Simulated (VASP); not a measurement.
# Al (P6_3/mmc) in VASP: a series of runs

Runs on Al. Level: PBEsol. Tasks: elastic constants, vibrations by perturbation theory.

All numbers are computed with VASP 6.6.1; they aren't measurements. Logs are shortened: lines on timing, memory, paths and dates and some standing lists are left out, and cuts for length are marked.

## (1) The cell of the first run

The structure is hexagonal, space group P6_3/mmc (No. 194). Conventional cell: a = 2.812 Å, b = 2.812 Å, c = 4.867 Å, α = 90.00°, β = 90.00°, γ = 120.00°. Al (site symmetry -6m2) has 12 Al at 2.81 to 2.93 Å within 3.7 Å.

## (2) Elastic constants, PBEsol

INCAR

```
SYSTEM = Al
  ALGO = Normal
  EDIFF = 1E-8
  ENCUT = 600
  GGA = PS
  IBRION = 6
  ISIF = 3
  ISMEAR = -1
  LASPH = .True.
  LCHARG = .False.
  LREAL = .False.
  LWAVE = .False.
  NELM = 60
  NFREE = 2
  NSW = 1
  POTIM = 0.015
  PREC = Accurate
  SIGMA = 0.05
```

KPOINTS

```
k-points
0
Gamma
  10 10 6
  0 0 0
```

POSCAR

```
Al
1.0
    2.8124553515      0.0000000000      0.0000000000
   -1.4062276757      2.4356577814      0.0000000000
    0.0000000000      0.0000000000      4.8668500000
Al
2
Direct
    0.3333333333      0.6666666667      0.2500000000
    0.6666666667      0.3333333333      0.7500000000
```

Potentials or basis: VASP PAW PBE potentials, release 64 (Al).

Started as:

```bash
$ cat potpaw_PBE.64/Al/POTCAR > POTCAR
$ mpirun -np 1 vasp_std > vasp.out
```

OUTCAR:

```text
SYSTEM = Al
   EDIFF = 1E-8
   ENCUT = 600
   GGA = PS
   IBRION = 6
   ISIF = 3
   ISMEAR = -1
   LASPH = .True.
   LREAL = .False.
   NELM = 60
   NFREE = 2
   NSW = 1
   POTIM = 0.015
   PREC = Accurate

 ion  position               nearest neighbor table
   1  0.333  0.667  0.250-   2 2.93   2 2.93   2 2.93   2 2.93   2 2.93   2 2.93
   2  0.667  0.333  0.750-   1 2.93   1 2.93   1 2.93   1 2.93   1 2.93   1 2.93

  LATTYP: Found a hexagonal cell.
 ALAT       =     2.8124553515
 C/A-ratio  =     1.7304630267

  Lattice vectors:

 A1 = (   2.8124553515,   0.0000000000,   0.0000000000)
 A2 = (  -1.4062276757,   2.4356577814,   0.0000000000)
 A3 = (   0.0000000000,   0.0000000000,   4.8668500000)

Analysis of symmetry for initial positions (statically):
=====================================================================
 Subroutine PRICEL returns:
 Original cell was already a primitive cell.

 Routine SETGRP: Setting up the symmetry group for a
 hexagonal supercell.

 Subroutine GETGRP returns: Found 24 space group operations
 (whereof 12 operations were pure point group operations)
 out of a pool of 24 trial point group operations.

The static configuration has the point symmetry D_3d.
 The point group associated with its full space group is D_6h.

Analysis of symmetry for dynamics (positions and initial velocities):
=====================================================================
 Subroutine PRICEL returns:
 Original cell was already a primitive cell.

 Routine SETGRP: Setting up the symmetry group for a
 hexagonal supercell.

 Subroutine GETGRP returns: Found 24 space group operations
 (whereof 12 operations were pure point group operations)
 out of a pool of 24 trial point group operations.

The dynamic configuration has the point symmetry D_3d.
 The point group associated with its full space group is D_6h.

 Subroutine INISYM returns: Found 24 space group operations
 (whereof 12 operations are pure point group operations),
 and found     1 'primitive' translations

----------------------------------------------------------------------------------------

                                     Primitive cell

  volume of cell :      33.3388

  direct lattice vectors                    reciprocal lattice vectors
     2.812455352  0.000000000  0.000000000     0.355561200  0.205283355  0.000000000
    -1.406227676  2.435657781  0.000000000     0.000000000  0.410566709  0.000000000
     0.000000000  0.000000000  4.866850000     0.000000000  0.000000000  0.205471712

  length of vectors
     2.812455352  2.812455351  4.866850000     0.410566709  0.410566709  0.205471712

  position of ions in fractional coordinates (direct lattice)
     0.333333333  0.666666667  0.250000000
     0.666666667  0.333333333  0.750000000

  ion indices of the primitive-cell ions
   primitive index   ion index
                 1           1
                 2           2

----------------------------------------------------------------------------------------

 KPOINTS: k-points

Automatic generation of k-mesh.
 Grid dimensions read from file:
 generate k-points for:   10   10    6
[... 114 lines left out ...]

------------------------ aborting loop because EDIFF is reached ----------------------------------------

  FORCE on cell =-STRESS in cart. coord.  units (eV):
  Direction    XX          YY          ZZ          XY          YZ          ZX
  --------------------------------------------------------------------------------------
  -------------------------------------------------------------------------------------
  Total        0.0556414      0.0556414     -0.8436978      0.0000000     -0.0000000      0.0000000
  in kB        2.6739839      2.6739839    -40.5459622      0.0000000     -0.0000000      0.0000000
  external PRESSURE =     -11.7326648 kB  Pullay stress =       0.0000000 kB
[... 89 lines left out ...]
  FREE ENERGIE OF THE ION-ELECTRON SYSTEM (eV)
  ---------------------------------------------------
  free  energy   TOTEN  =        -8.1051816122 eV

  energy  without entropy=       -8.0965251420  energy(sigma->0) =       -8.10085338

[... ionic steps 4 to 14 ...]

--------------------------------------- Ionic step       15  -------------------------------------------

 number of electron       6.0000000 magnetization

------------------------ aborting loop because EDIFF is reached ----------------------------------------
[... 67 lines left out ...]
--------------------------------------- Ionic step       17  -------------------------------------------

 number of electron       6.0000000 magnetization

 Free energy of the ion-electron system (eV)
  ---------------------------------------------------
  ext. energy  EPLUGINS =         0.00000000
  ---------------------------------------------------
  free energy    TOTEN  =        -8.10670555 eV

  energy without entropy =       -8.09565839  energy(sigma->0) =       -8.10118197

 E-fermi :   7.7843     XC(G=0): -10.2190

 val. band max:        7.7367727743   @ k =   0.3000   0.3000   0.5000
 cond. band min:       7.7942892865   @ k =  -0.1000   0.4000   0.3333
 fundamental gap:      0.0575165122
 Fermi energy:         7.7843198725

 k-point     1 :       0.0000    0.0000    0.0000
  band No.  band energies     occupation
      1      -3.2213      2.00000
      2       2.7811      2.00000
      3       3.0116      2.00000
      4      18.9778      0.00000
      5      19.2579      0.00000
      6      19.2579      0.00000
      7      19.4767      0.00000
[... 221 lines left out ...]
 k-point    24 :       0.4000    0.1000    0.1667
  band No.  band energies     occupation
      1       2.0813      2.00000
      2       4.4010      2.00000
      3       6.1563      2.00000
      4       8.3514      0.00002
      5       9.9722      0.00000
      6      11.5556      0.00000
      7      12.6071      0.00000

 [... further k-points ...]
[... 5 lines left out ...]
  --------------------------------------------------------------------------------------
  -------------------------------------------------------------------------------------
  Total        0.0532229      0.0532229     -0.8344896      0.0000000      0.0000000     -0.0000000
  in kB        2.5577550      2.5577550    -40.1034409      0.0000000      0.0000000     -0.0000000
  external PRESSURE =     -11.6626436 kB  Pullay stress =       0.0000000 kB
[... 17 lines left out ...]
  FREE ENERGIE OF THE ION-ELECTRON SYSTEM (eV)
  ---------------------------------------------------
  free  energy   TOTEN  =        -8.1067055543 eV

  energy  without entropy=       -8.0956583863  energy(sigma->0) =       -8.10118197

 INTERNAL STRAIN TENSORS FROM STRAINED CELLS
 ============================================

 INTERNAL STRAIN TENSOR FOR ION    1 for displacements in x,y,z  (eV/Angst):
          X           Y           Z          XY          YZ          ZX
  --------------------------------------------------------------------------------
  x     0.00000    -0.00000     0.00000     0.12997     0.00000    -0.00000
  y     0.11146    -0.11318     0.00000     0.00001     0.00000    -0.00000
  z    -0.00000    -0.00000     0.00000     0.00000    -0.02426    -0.00000

 INTERNAL STRAIN TENSORS FROM DISPLACED ATOMS
 ============================================

 INTERNAL STRAIN TENSOR FOR ION    1 for displacements in x,y,z  (eV/Angst):
          X           Y           Z          XY          YZ          ZX
  --------------------------------------------------------------------------------
  x     0.00000    -0.00000    -0.00000     0.14315     0.00000     0.00000
  y     0.14315    -0.14315     0.00000    -0.00000     0.00000     0.00000
  z     0.00000    -0.00000    -0.00000     0.00000    -0.00000     0.00000

 INTERNAL STRAIN TENSOR FOR ION    2 for displacements in x,y,z  (eV/Angst):
          X           Y           Z          XY          YZ          ZX
  --------------------------------------------------------------------------------
  x    -0.00000     0.00000     0.00000    -0.14315     0.00000     0.00000
  y    -0.14315     0.14315     0.00000     0.00000     0.00000     0.00000
  z    -0.00000     0.00000     0.00000    -0.00000     0.00000     0.00000

 Eigenvectors and eigenvalues of the dynamical matrix
 ----------------------------------------------------

   1 f  =    7.805749 THz    49.044966 2PiTHz  260.371754 cm-1    32.281969 meV
             X         Y         Z           dx          dy          dz
     -0.000000  1.623772  1.216713    -0.000000    0.000000    0.707107
      1.406228  0.811886  3.650138     0.000000   -0.000000   -0.707107
[... 11 lines left out ...]
   4 f  =    0.000000 THz     0.000000 2PiTHz    0.000002 cm-1     0.000000 meV
             X         Y         Z           dx          dy          dz
     -0.000000  1.623772  1.216713    -0.000878    0.541262   -0.455011
      1.406228  0.811886  3.650138    -0.000878    0.541262   -0.455011

   5 f/i=    0.000000 THz     0.000000 2PiTHz    0.000001 cm-1     0.000000 meV
             X         Y         Z           dx          dy          dz
     -0.000000  1.623772  1.216713    -0.006938    0.454983    0.541242
      1.406228  0.811886  3.650138    -0.006938    0.454983    0.541242

   6 f/i=    0.000000 THz     0.000000 2PiTHz    0.000001 cm-1     0.000000 meV
             X         Y         Z           dx          dy          dz
     -0.000000  1.623772  1.216713    -0.707072   -0.005137   -0.004746
      1.406228  0.811886  3.650138    -0.707072   -0.005137   -0.004746

--------------------------------------------------------------------------------------------------------

 ELASTIC MODULI CONTR FROM IONIC RELAXATION (kBar)
 Direction    XX          YY          ZZ          XY          YZ          ZX
 --------------------------------------------------------------------------------
 XX          -1.2868      1.2868      0.0000     -0.0000     -0.0000      0.0000
 YY           1.2868     -1.2868     -0.0000     -0.0000      0.0000      0.0000
 ZZ           0.0000     -0.0000     -0.0000      0.0000     -0.0000      0.0000
 XY          -0.0000     -0.0000      0.0000     -1.2868      0.0000      0.0000
 YZ          -0.0000      0.0000     -0.0000      0.0000     -0.0000      0.0000
 ZX           0.0000      0.0000      0.0000      0.0000      0.0000      0.0000
 --------------------------------------------------------------------------------

 TOTAL ELASTIC MODULI (kBar)
 Direction    XX          YY          ZZ          XY          YZ          ZX
 --------------------------------------------------------------------------------
 XX         754.9976    608.5861    936.5596      0.0000     -0.0000      0.0000
 YY         608.5861    754.9976    936.5596      0.0000      0.0000      0.0000
 ZZ         936.5596    936.5596    -29.8929      0.0000     -0.0000      0.0000
 XY           0.0000      0.0000      0.0000     73.2057      0.0000      0.0000
 YZ          -0.0000      0.0000     -0.0000      0.0000   -634.6142     -0.0000
 ZX           0.0000      0.0000      0.0000      0.0000     -0.0000   -634.6142
 --------------------------------------------------------------------------------
```

It took 6.2 min on 1 thread of Intel Xeon Platinum 8259CL at 2.50GHz (Skylake/Cascade Lake), shared host; peak memory 0.24 GiB.

What came out:

```yaml
Voigt_bulk_modulus: 70 GPa
Highest_phonon_frequency_at_Γ: 260 cm⁻¹
```

Phonon frequencies in cm⁻¹ (negative: imaginary):
```csv
q point,frequencies
"(0.000, 0.000, 0.000)",0 0 0 124 124 260
```

Elastic tensor in Voigt notation (GPa, in the Cartesian axes of the cell as first typed):
```
 76  61  92   0   0   0
 61  76  92   0   0   0
 92  92  -7   0   0   0
  0   0   0 -63   0   0
  0   0   0   0 -63   0
  0   0   0   0   0   7
```

Clamped-ion elastic tensor (GPa):
```
 76  61  92   0   0   0
 61  76  92   0   0   0
 92  92  -7   0   0   0
  0   0   0 -63   0   0
  0   0   0   0 -63   0
  0   0   0   0   0   7
```

Note on the elastic constants: the pressures along x, y and z are 0.27, 0.27 and −4.1 GPa, from OUTCAR's first "in kB" line. With IBRION = 6, VASP's tables follow a convention in which the nine constants of the upper-left block (C11, C12, …, C33) lack the cell's pressure, while stability, moduli and sound speeds follow from the slopes of stress against strain, which include it. So each of those nine had the mean of the pressures along its two axes added, and the others, such as C44, are unchanged. For a stress that isn't hydrostatic this is approximate, and the constants may still be off by about 4.3 GPa. That makes C11 76 GPa in place of 75, and the Voigt bulk modulus 70 GPa in place of 72. The table in the OUTCAR excerpt is as VASP printed it.

Caveat: the cell is under stress, which shifts elastic constants; the elastic tensor has a negative eigenvalue, so either the cell is unstable as it stands or the mesh is too thin; the PAW data sets were made with another functional, which shifts forces and pressure a little.

(Part 1 of 2 ends here.)
